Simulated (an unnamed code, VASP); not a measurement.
Sb: VASP beside the unnamed code

File INCAR:

```
SYSTEM = Sb
PREC = Accurate
ENCUT = 400
EDIFF = 1E-6
ISMEAR = -1
SIGMA = 0.02
LREAL = .FALSE.
LASPH = .TRUE.
NELM = 120
ALGO = Normal
ISIF = 2
LWAVE = .FALSE.
LCHARG = .FALSE.
LDIPOL = .TRUE.
IDIPOL = 3
DIPOL = 0.5 0.5 0.327
GGA = PE
NBANDS = 38
GGA_COMPAT = .FALSE.
NELMDL = -8
```

Contents of KPOINTS:

```
Automatic mesh
0
G
  6 6 1
  0 0 0
```

The input POSCAR:

```
Sb
1.0
    5.2063565693      0.0000000000      0.0000000000
    0.0000000000      4.2400764228      0.0000000000
    0.0000000000      0.0000000000     29.0216962420
Sb
4
Direct
    0.0618586065      0.0000000000      0.3750568706
    0.4381413935      0.5000000000      0.3750568706
    0.5618586065      0.5000000000      0.2796257449
    0.9381413935      0.0000000000      0.2796257449
```

Input for the unnamed code:

```yaml
crystal:
  lattice:
    - [5.2063565693, 0.0, 0.0]
    - [0.0, 4.2400764228, 0.0]
    - [0.0, 0.0, 29.021696242]
  atoms:
    - { symbol: Sb, position: [0.0618586065, 0.0, 0.3750568706] }
    - { symbol: Sb, position: [0.4381413935, 0.5, 0.3750568706] }
    - { symbol: Sb, position: [0.5618586065, 0.5, 0.2796257449] }
    - { symbol: Sb, position: [0.9381413935, 0.0, 0.2796257449] }
  periodic: [true, true, false]
kpoints:
  mp_grid: { grid: [6, 6, 1] }
  band_path:
    path:
      - [0.0, 0.0, 0.0]
      - [0.5, 0.0, 0.0]
      - [0.5, 0.5, 0.0]
      - [0.0, 0.5, 0.0]
      - [0.4, 0.0, 0.0]
      - [0.377604, 0.0, 0.0]
    npoints: 1
hamiltonian:
  xc: pbe
scf:
  occupations: { method: fermi_dirac, width: 0.02 }
  n_extra_bands: 5
output:
  forces: true
  stress: true
  eigenvalues: true
```

Change from the starting cell: uniaxial_x strain +1.5%.

Alike in both runs: task single point; functional PBE; k mesh 6 × 6 × 1; occupations fermi-dirac, width 0.02 eV; no spin polarisation.

```csv
,VASP,unnamed code
version,VASP 6.6.1,unnamed code
potentials or method,"VASP PAW PBE potentials, release 64 (Sb_d_GW)","plane waves, PAW"
plane-wave cutoff (eV),400,420
valence electrons in the cell,60,60
```

|  | VASP | unnamed code | unnamed code less VASP |
| --- | --- | --- | --- |
| rms of the force components (eV/Å) | 0.143 | 0.143 | +0.0007 |

Atom by atom the forces differ by 0.002 eV/Å (rms over components). With one functional, cell and mesh, what is left measures potentials, basis and numerics.

Neither program's run includes spin-orbit coupling.

Time and hardware:

- unnamed code: 13 s of wall time on 4 threads of an Arm Neoverse V1, started by `dft run input.yaml --threads 4 --pin off --max-ram 5529MiB --backend cpu --events-out ev --progress --plain --runs-dir out`.

Each time is that of a single run on a host shared with other jobs, which can slow it. A time includes anything else that the run computed. The unnamed code was a development build.
